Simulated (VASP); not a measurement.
# MnO (Fm-3m) in VASP: further runs, part 2 of 2

VASP 6.6.1. The steps go on from the part before.

## Step 3: Single point, PBE+U, collinear spin, ferromagnetic start

The input, INCAR:

```
  ALGO = Normal
  EDIFF = 1E-6
  ENCUT = 600
  GGA = PE
  GGA_COMPAT = F
  ISIF = 2
  ISMEAR = 0
  ISPIN = 2
  LASPH = T
  LCHARG = F
  LDAU = T
  LDAUJ = 0 0
  LDAUL = 2 -1
  LDAUPRINT = 1
  LDAUTYPE = 2
  LDAUU = 4.49 0
  LMAXMIX = 4
  LORBIT = 11
  LREAL = F
  LWAVE = F
  MAGMOM = 5 0
  NBANDS = 20
  NELM = 200
  PREC = Accurate
  SIGMA = 0.0926
```

The input, KPOINTS:

```
k-points
0
Gamma
  9 9 9
```

The input, POSCAR:

```
MnO
1.0
    0.0000000000      2.2307807200      2.2307807200
    2.2307807200      0.0000000000      2.2307807200
    2.2307807200      2.2307807200      0.0000000000
Mn O
1 1
Direct
    0.0000000000      0.0000000000      0.0000000000
    0.5000000000      0.5000000000      0.5000000000
```

Potentials or basis: VASP PAW PBE potentials, release 64 (Mn_pv, O).

Command:

```
$ cat potpaw_PBE.64/Mn_pv/POTCAR potpaw_PBE.64/O/POTCAR > POTCAR
$ mpirun -np 1 vasp_std > vasp.out
```

OUTCAR:

```text
EDIFF = 1E-6
   ENCUT = 600
   GGA = PE
   ISIF = 2
   ISMEAR = 0
   ISPIN = 2
   LASPH = T
   LORBIT = 11
   LREAL = F
   NELM = 200
   PREC = Accurate

 ion  position               nearest neighbor table
   1  0.000  0.000  0.000-   2 2.23   2 2.23   2 2.23   2 2.23   2 2.23   2 2.23
   2  0.500  0.500  0.500-   1 2.23   1 2.23   1 2.23   1 2.23   1 2.23   1 2.23

  LATTYP: Found a face centered cubic cell.
 ALAT       =     4.4615614400

  Lattice vectors:

 A1 = (   0.0000000000,   2.2307807200,   2.2307807200)
 A2 = (   2.2307807200,   0.0000000000,   2.2307807200)
 A3 = (   2.2307807200,   2.2307807200,   0.0000000000)

Analysis of symmetry for initial positions (statically):
=====================================================================
 Subroutine PRICEL returns:
 Original cell was already a primitive cell.

 Routine SETGRP: Setting up the symmetry group for a
 face centered cubic supercell.

 Subroutine GETGRP returns: Found 48 space group operations
 (whereof 48 operations were pure point group operations)
 out of a pool of 48 trial point group operations.

The static configuration has the point symmetry O_h .

Analysis of symmetry for dynamics (positions and initial velocities):
=====================================================================
 Subroutine PRICEL returns:
 Original cell was already a primitive cell.

 Routine SETGRP: Setting up the symmetry group for a
 face centered cubic supercell.

 Subroutine GETGRP returns: Found 48 space group operations
 (whereof 48 operations were pure point group operations)
 out of a pool of 48 trial point group operations.

[... 186 lines left out ...]
  o =  0.9423  v =  0.0000  0.1119 -0.0000 -0.9937 -0.0000  0.0000  0.0000  0.0000  0.0000  0.0000      0.0000  0.0000  0.0000  0.0000  0.0000  0.0000  0.0000  0.0000  0.0000  0.0000
  o =  0.9778  v =  0.0000  0.0000 -1.0000  0.0000 -0.0082  0.0000  0.0000  0.0000  0.0000  0.0000      0.0000  0.0000  0.0000  0.0000  0.0000  0.0000  0.0000  0.0000  0.0000  0.0000
  o =  0.9778  v =  0.0000  0.0000  0.0082  0.0000 -1.0000  0.0000  0.0000  0.0000  0.0000  0.0000      0.0000  0.0000  0.0000  0.0000  0.0000  0.0000  0.0000  0.0000  0.0000  0.0000

 number of electron      18.9999994 magnetization       4.9999996

 Free energy of the ion-electron system (eV)
  ---------------------------------------------------
  ext. energy  EPLUGINS =         0.00000000
  ---------------------------------------------------
  free energy    TOTEN  =       -15.35488600 eV

  energy without entropy =      -15.35488029  energy(sigma->0) =      -15.35488314

 E-fermi :   6.8000     XC(G=0): -11.7389

 val. band max:        6.5838510218   @ k =   0.4444   0.0000   0.0000
 cond. band min:       6.9523179449   @ k =   0.0000   0.0000   0.0000
 fundamental gap:      0.3684669231
 Fermi energy:         6.8000330102

 spin component 1

 k-point     1 :       0.0000    0.0000    0.0000
  band No.  band energies     occupation
      1     -42.9894      1.00000
      2     -42.9894      1.00000
      3     -42.9894      1.00000
      4     -12.4612      1.00000
      5       2.3569      1.00000
      6       2.3569      1.00000
[... 1097 lines left out ...]
     19      34.2361      0.00000
     20      35.8073      0.00000

 [... further k-points ...]

------------------------ aborting loop because EDIFF is reached ----------------------------------------

  FORCE on cell =-STRESS in cart. coord.  units (eV):
  Direction    XX          YY          ZZ          XY          YZ          ZX
  --------------------------------------------------------------------------------------
  -------------------------------------------------------------------------------------
  Total        0.8257001      0.8257001      0.8257001     -0.0000000      0.0000000      0.0000000
  in kB       59.5843593     59.5843593     59.5843593     -0.0000000      0.0000000      0.0000000
  external PRESSURE =      59.5843593 kB  Pullay stress =       0.0000000 kB

 VOLUME and BASIS-vectors are now :
 -----------------------------------------------------------------------------
  energy-cutoff  :      600.00
  volume of cell :       22.20
      direct lattice vectors                 reciprocal lattice vectors
     0.000000000  2.230780720  2.230780720    -0.224136777  0.224136777  0.224136777
     2.230780720  0.000000000  2.230780720     0.224136777 -0.224136777  0.224136777
     2.230780720  2.230780720  0.000000000     0.224136777  0.224136777 -0.224136777

 POSITION                                       TOTAL-FORCE (eV/Angst)
 -----------------------------------------------------------------------------------
      0.00000      0.00000      0.00000         0.000000     -0.000000     -0.000000
      2.23078      2.23078      2.23078        -0.000000      0.000000      0.000000
 -----------------------------------------------------------------------------------
    total drift:                                0.000000      0.000000      0.000000

  FREE ENERGIE OF THE ION-ELECTRON SYSTEM (eV)
  ---------------------------------------------------
  free  energy   TOTEN  =       -15.3548860011 eV

  energy  without entropy=      -15.3548802875  energy(sigma->0) =      -15.35488314

 total charge

# of ion       s       p       d       tot
------------------------------------------
    1        0.206   6.181   4.954  11.341
    2        1.551   3.455   0.000   5.006
--------------------------------------------------
tot          1.757   9.636   4.954  16.347

 magnetization (x)

# of ion       s       p       d       tot
------------------------------------------
    1        0.033   0.026   4.582   4.641
    2        0.022   0.120   0.000   0.143
--------------------------------------------------
tot          0.055   0.147   4.582   4.783
```

stdout:

```text
POSCAR found type information on POSCAR MnO
 POSCAR found :  2 types and       2 ions
 scaLAPACK will be used
 LDA part: xc-table for (Slater+PW92), standard interpolation
 POSCAR, INCAR and KPOINTS ok, starting setup
 FFT: planning ... GRIDC
 FFT: planning ... GRID_SOFT
 FFT: planning ... GRID
 WAVECAR not read
 entering main loop
```

It took 90 s on 1 thread of Intel Xeon (Emerald Rapids), shared host; peak memory 0.19 GiB.

Results:

- Free energy: -15.3549 eV
- Pressure: 6.0 GPa
- Band gap on the k mesh: 0.37 eV (least direct gap 2.62 eV)
- Net moment: 5.00 μB per cell
- Site moments: Mn +4.64; O +0.14 μB
- Valence electrons inside the program's atomic spheres: Mn 11.34; O 5.01

Levels at points of the mesh, in eV from the valence-band top:
Spin up:
```tsv
k point	band 10	band 11	band 12	band 13	band 14	band 15
(0.00, 0.00, 0.00)	-2.53	-2.53	-2.53	0.37	14.79	16.35
```
Spin down:
```
           k point  band 4  band 5  band 6  band 7  band 8  band 9  band 10  band 11
(0.00, 0.00, 0.00)  -18.69   -2.25   -2.25   -2.25    1.73    3.64     3.64     3.64
```

Eigenvalues of the final occupation matrices:
| site | spin | trace | eigenvalues |
| --- | --- | --- | --- |
| site 1 d | 1 | 4.78 | 0.94 0.94 0.94 0.98 0.98 |
| site 1 d | 2 | 0.19 | 0.02 0.02 0.02 0.07 0.07 |

Caveat: the cell stands under pressure; an odd mesh through Γ misses points on the zone boundary, where band edges can lie; a cell with one magnetic atom can't hold antiferromagnetic order, which such compounds often take.
